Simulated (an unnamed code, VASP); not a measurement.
**One calculation of ZrO2, two programs**

```
Zr O
1.0
     0.00000    2.53500    2.53500
     2.53500    0.00000    2.53500
     2.53500    2.53500    0.00000
Zr O
1 2
Cartesian
  0.0000 0.0000 -0.0105
  1.2675 1.2675 1.2975
  3.8025 3.8025 3.8325
```

Change from the starting cell: mode 4 (250.5 1/cm) frozen in, largest displacement +0.030 Å.

Alike in both runs: task single point; functional PBE; k mesh 8 × 8 × 8; occupations gaussian, width 0.05 eV; no spin polarisation.

```csv
,VASP,unnamed code
version,VASP 6.6.1,unnamed code
potentials or method,"VASP PAW PBE potentials, release 64 (Zr_sv, O)","scalar-relativistic, plane waves, PAW"
plane-wave cutoff (eV),600,420
valence electrons in the cell,24,24
```

```csv
,VASP,unnamed code,unnamed code less VASP
gap on the k mesh at the Fermi level (eV),3.38,3.39,+0.006
least direct gap on the mesh (eV),3.84,3.84,+0.005
pressure (GPa),7.0,6.9,-0.10
rms of the force components (eV/Å),0.093,0.092,-0.0013
```

Atom by atom the forces differ by 0.001 eV/Å (rms over components).

Time and hardware:

- unnamed code: 0.59 s of wall time on 2 threads of an AMD EPYC 9R45 (Zen 5), started by `dft run input.yaml --threads 2 --pin off --max-ram 5120MiB --backend cpu --events-out ev --progress --plain --runs-dir out`.

Each time is that of a single run on a host shared with other jobs, which can slow it. A run may also have computed things that aren't shown. The unnamed code was a development build.
